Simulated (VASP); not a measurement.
# B16CN16O in VASP: notebook

The runs below take B16CN16O through single point, with PBE.

Everything below comes from runs of VASP 6.6.1. Logs are shortened: lines on timing, memory, paths and dates and some standing lists are left out, and cuts for length are marked.

**1. The cell of the first run**

The cell holds a slab with vacuum, 34 atoms: a = 10.040 Å, b = 10.040 Å, c = 11.000 Å, α = 90.00°, β = 90.00°, γ = 120.00°.

**2. Single point, PBE**

INCAR

```
PREC = Accurate
ENCUT = 520
EDIFF = 1E-6
ISMEAR = 0
SIGMA = 0.05
LREAL = Auto
LASPH = T
NELM = 120
ALGO = Normal
ISIF = 2
LWAVE = F
LCHARG = F
GGA = PE
NBANDS = 92
GGA_COMPAT = F
NELMDL = -8
```

KPOINTS

```
regular mesh
0
Gamma
  1 1 1
```

POSCAR

```
B16CN16O
1.0
   10.0400000000      0.0000000000      0.0000000000
   -5.0200000000      8.6948950000      0.0000000000
    0.0000000000      0.0000000000     11.0000000000
B N C O
16 16 1 1
Direct
    0.0000164116      0.0003840184      0.0807347273
    0.0000096820      0.2503896827      0.0807964545
    0.0000212232      0.5003789005      0.0806084545
    0.0000468892      0.7503284398      0.0805025455
    0.2500136381      0.0003426148      0.0805582727
    0.2500074803      0.2503820920      0.0807638182
    0.2499893927      0.5003787855      0.0807502727
    0.2499930249      0.7503517869      0.0806004545
    0.5000036557      0.0003549209      0.0807186364
    0.5000120008      0.2503618503      0.0806892727
    0.4999936968      0.5003634892      0.0807331818
    0.4999807167      0.7503628278      0.0807960909
    0.7500033965      0.0003793030      0.0808256364
    0.7500193059      0.2503712811      0.0807217273
    0.7500292576      0.5003613040      0.0805549091
    0.7499975829      0.7503499467      0.0807329091
    0.1666746941      0.0836981930      0.0807442727
    0.1666727864      0.3337007520      0.0807886364
    0.1666734938      0.5836999757      0.0805928182
    0.1666830917      0.8337070200      0.0803115455
    0.4166782459      0.0836999182      0.0806534545
    0.4166731036      0.3336987968      0.0807352727
    0.4166733829      0.5837005507      0.0807944545
    0.4166737875      0.8336989693      0.0807179091
    0.6666749775      0.0836979630      0.0807814545
    0.6666734167      0.3336960366      0.0806558182
    0.6666731826      0.5836975605      0.0806697273
    0.6666773649      0.8336973592      0.0808790909
    0.9166735410      0.0836980780      0.0808450909
    0.9166741654      0.3337005220      0.0807208182
    0.9166668788      0.5836919250      0.0803334545
    0.9166844817      0.8336950590      0.0807480909
    0.9287605436      0.7606348323      0.4154008182
    0.8688195106      0.8115149177      0.4698128182
```

Potentials or basis: VASP PAW PBE potentials, release 64 (B, N, C, O).

Command:

```console
cat potpaw_PBE.64/B/POTCAR potpaw_PBE.64/N/POTCAR potpaw_PBE.64/C/POTCAR potpaw_PBE.64/O/POTCAR > POTCAR
mpirun -np 1 vasp_gam > vasp.out
```

OUTCAR:

```text
PREC = Accurate
   ENCUT = 520
   EDIFF = 1E-6
   ISMEAR = 0
   LREAL = Auto
   LASPH = T
   NELM = 120
   ISIF = 2
   GGA = PE
   NELMDL = -8

 ion  position               nearest neighbor table
   1  0.000  0.000  0.081-  29 1.45  17 1.45  32 1.45
   2  0.000  0.250  0.081-  30 1.45  18 1.45  29 1.45
   3  0.000  0.500  0.081-  19 1.45  31 1.45  30 1.45
   4  0.000  0.750  0.081-  20 1.45  31 1.45  32 1.45
   5  0.250  0.000  0.081-  20 1.45  21 1.45  17 1.45
   6  0.250  0.250  0.081-  18 1.45  22 1.45  17 1.45
[... 24 lines left out ...]
  31  0.917  0.584  0.080-   4 1.45  15 1.45   3 1.45
  32  0.917  0.834  0.081-  16 1.45   1 1.45   4 1.45
  33  0.929  0.761  0.415-  34 1.14
  34  0.869  0.812  0.470-  33 1.14

  LATTYP: Found a hexagonal cell.
 ALAT       =    10.0400000000
 C/A-ratio  =     1.0956175299

  Lattice vectors:

 A1 = (  10.0400000000,   0.0000000000,   0.0000000000)
 A2 = (  -5.0200000000,   8.6948950000,   0.0000000000)
 A3 = (   0.0000000000,   0.0000000000,  11.0000000000)

Analysis of symmetry for initial positions (statically):
=====================================================================
 Subroutine PRICEL returns:
 Original cell was already a primitive cell.

 Routine SETGRP: Setting up the symmetry group for a
 hexagonal supercell.

 Subroutine GETGRP returns: Found  1 space group operations
 (whereof  1 operations were pure point group operations)
 out of a pool of 24 trial point group operations.

The static configuration has the point symmetry C_1 .

Analysis of symmetry for dynamics (positions and initial velocities):
=====================================================================
 Subroutine PRICEL returns:
 Original cell was already a primitive cell.

 Routine SETGRP: Setting up the symmetry group for a
 hexagonal supercell.

 Subroutine GETGRP returns: Found  1 space group operations
 (whereof  1 operations were pure point group operations)
 out of a pool of 24 trial point group operations.

The dynamic configuration has the point symmetry C_1 .

 Subroutine INISYM returns: Found  1 space group operations
 (whereof  1 operations are pure point group operations),
 and found     1 'primitive' translations

----------------------------------------------------------------------------------------

                                     Primitive cell
[... 135 lines left out ...]
   IBRION =     -1    ionic relax: 0-MD 1-quasi-New 2-CG
   NFREE  =      0    steps in history (QN), initial steepest desc. (CG)
   ISIF   =      2    stress and relaxation
   ISYM   =      2    0-nonsym 1-usesym 2-fastsym
   POTIM  = 0.5000    time-step for ionic-motion
   TEBEG  =    0.0;   TEEND  =   0.0 temperature during run
   PSTRESS=    0.0 pullay stress
   NELECT =     138.0000    total number of electrons
   NUPDOWN=      -1.0000    fix difference up-down
   EMIN   =  10.00;   EMAX   =-10.00  energy-range for DOS
   EFERMI =   0.00;   METHOD = LEGACY
   ISMEAR =     0;   SIGMA  =   0.05  broadening in eV -4-tet -1-fermi 0-gaus
   EFERMI_NEDOS =   21; number of points for ismear=-14 and -15
   IALGO  =     38    algorithm
   IMIX   =      4    mixing-type and parameters
     AMIX     =   0.40;   BMIX     =  1.00
     AMIX_MAG =   1.60;   BMIX_MAG =  1.00
  volume/ion in A,a.u.               =      28.24       190.59
  Fermi-wavevector in a.u.,A,eV,Ry     =   0.857507  1.620453 10.004609  0.735318
  Thomas-Fermi vector in A             =   1.974571
   LORBIT       =      0    0 simple, 1 ext, 2 COOP (PROOUT), +10 PAW based schemes
   GGA     = PE    functional components
   LHFCALC =     F    Hartree Fock is set to
   AEXX    =    0.0000 exact exchange contribution
   IVDW    =     0    specifies the selected vdW correction
   LEPSILON=     F    determine dielectric tensor
   LRPA    =     F    only Hartree local field effects (RPA)
 non-spin polarized calculation
 Gauss-broadening in eV      SIGMA  =   0.05
  energy-cutoff  :      520.00
  volume of cell :      960.26
 maximum number of plane-waves:     12900
 NGX is ok and might be reduce to    80
   NGX = 37   NGY = 37   NGZ = 41

 number of electron     138.0000012 magnetization

 Free energy of the ion-electron system (eV)
  ---------------------------------------------------
  ext. energy  EPLUGINS =         0.00000000
  ---------------------------------------------------
  free energy    TOTEN  =      -296.13936447 eV

  energy without entropy =     -296.13936447  energy(sigma->0) =     -296.13936447

 E-fermi :  -3.7879     XC(G=0):  -4.1953

 val. band max:       -4.1044041795   @ k =   0.0000   0.0000   0.0000
 cond. band min:       0.4961290810   @ k =   0.0000   0.0000   0.0000
 fundamental gap:      4.6005332605
 Fermi energy:        -3.7878514899

 k-point     1 :       0.0000    0.0000    0.0000
  band No.  band energies     occupation
      1     -26.7790      2.00000
      2     -20.8311      2.00000
      3     -19.6882      2.00000
      4     -19.6877      2.00000
      5     -19.6860      2.00000
      6     -19.6837      2.00000
[... 73 lines left out ...]
     80       2.5141      0.00000
     81       2.5177      0.00000
 [bands above 81 left out]

------------------------ aborting loop because EDIFF is reached ----------------------------------------

  FORCE on cell =-STRESS in cart. coord.  units (eV):
  Direction    XX          YY          ZZ          XY          YZ          ZX
  --------------------------------------------------------------------------------------
  -------------------------------------------------------------------------------------
  Total        2.0894485      1.6405079     -0.0565638     -0.3185511      0.2183497     -0.4170817
  in kB        3.4861937      2.7371473     -0.0943753     -0.5314947      0.3643112     -0.6958906
  external PRESSURE =       2.0429886 kB  Pullay stress =       0.0000000 kB

 VOLUME and BASIS-vectors are now :
 -----------------------------------------------------------------------------
  energy-cutoff  :      520.00
  volume of cell :      960.26
      direct lattice vectors                 reciprocal lattice vectors
    10.040000000  0.000000000  0.000000000     0.099601594  0.057505007  0.000000000
    -5.020000000  8.694895000  0.000000000     0.000000000  0.115010014  0.000000000
     0.000000000  0.000000000 11.000000000     0.000000000  0.000000000  0.090909091

 POSITION                                       TOTAL-FORCE (eV/Angst)
 -----------------------------------------------------------------------------------
     -0.00176      0.00334      0.88808         0.002533     -0.003816     -0.002298
     -1.25686      2.17711      0.88876        -0.001518     -0.001623      0.000707
     -2.51169      4.35074      0.88669        -0.011392      0.004803     -0.000185
     -3.76618      6.52403      0.88553         0.001298     -0.007594      0.014920
      2.50842      0.00298      0.88614        -0.000589     -0.007844      0.002704
      1.25316      2.17705      0.88840         0.000708     -0.004116      0.000233
[... 26 lines left out ...]
      5.50637      6.61364      4.56941         0.710431     -0.369005     -0.498206
      4.64914      7.05604      5.16794        -0.716173      0.370078      0.495552
 -----------------------------------------------------------------------------------
    total drift:                                0.010306     -0.023331      0.021107

  FREE ENERGIE OF THE ION-ELECTRON SYSTEM (eV)
  ---------------------------------------------------
  free  energy   TOTEN  =      -296.1393644677 eV

  energy  without entropy=     -296.1393644677  energy(sigma->0) =     -296.13936447
```

OSZICAR:

```text
N       E                     dE             d eps       ncg     rms          rms(c)
DAV:   1     0.139403640916E+04    0.13940E+04   -0.64555E+04   184   0.127E+03
DAV:   2    -0.110872044945E+03   -0.15049E+04   -0.14379E+04   264   0.312E+02
DAV:   3    -0.319925378628E+03   -0.20905E+03   -0.20756E+03   208   0.130E+02
[... 17 lines left out ...]
DAV:  21    -0.296139258548E+03   -0.16792E-03   -0.12160E-05   200   0.894E-03    0.445E-03
DAV:  22    -0.296139350700E+03   -0.92152E-04   -0.77137E-06   184   0.472E-03    0.966E-04
DAV:  23    -0.296139360211E+03   -0.95112E-05   -0.79497E-07   152   0.244E-03    0.871E-04
DAV:  24    -0.296139363525E+03   -0.33141E-05   -0.47042E-07   144   0.184E-03    0.439E-04
DAV:  25    -0.296139364468E+03   -0.94255E-06   -0.14136E-07   144   0.112E-03
   1 F= -.29613936E+03 E0= -.29613936E+03  d E =-.225413E-18
```

stdout:

```text
POSCAR found type information on POSCAR B N C O
 POSCAR found :  4 types and      34 ions
 scaLAPACK will be used
 LDA part: xc-table for (Slater+PW92), standard interpolation
 POSCAR, INCAR and KPOINTS ok, starting setup
 FFT: planning ... GRIDC
 FFT: planning ... GRID_SOFT
 FFT: planning ... GRID
 WAVECAR not read
 entering main loop
```

Run time: 4.1 min. Hardware: 1 thread of Intel Xeon (Emerald Rapids), shared host; peak memory 0.98 GiB.

Results:

```
Free energy            : -296.1394 eV
Largest force          : 0.946 eV/Å
Band gap on the k mesh : 4.60 eV
```

Forces on the atoms (eV/Å):
```
B    0.003 -0.004 -0.002
B   -0.002 -0.002  0.001
B   -0.011  0.005  0.000
B    0.001 -0.008  0.015
B   -0.001 -0.008  0.003
B    0.001 -0.004  0.000
B    0.000  0.000  0.000
B   -0.006  0.003 -0.003
B    0.001 -0.001  0.000
B    0.003 -0.002  0.000
B   -0.001 -0.001  0.000
B    0.003  0.001  0.002
B    0.000 -0.003  0.002
B    0.001  0.000  0.001
B    0.015  0.004  0.002
B    0.001  0.005 -0.009
N   -0.002  0.005 -0.001
N    0.000  0.001  0.000
N    0.005 -0.001  0.001
N    0.004  0.001 -0.001
N    0.000  0.003 -0.001
N   -0.001  0.002  0.000
N    0.000 -0.001 -0.001
N    0.001  0.000  0.000
N    0.000  0.001 -0.001
N   -0.003 -0.001 -0.001
N   -0.003  0.001  0.007
N    0.000 -0.001  0.000
N    0.001  0.002  0.000
N    0.002 -0.002 -0.001
N    0.001 -0.003 -0.011
N   -0.008  0.004 -0.001
C    0.710 -0.369 -0.498
O   -0.716  0.370  0.496
```

Caveat: the k points lie up to 0.72 Å⁻¹ apart; there is no dipole correction, which matters where the two faces differ.

(Continued in part 2 of 3.)
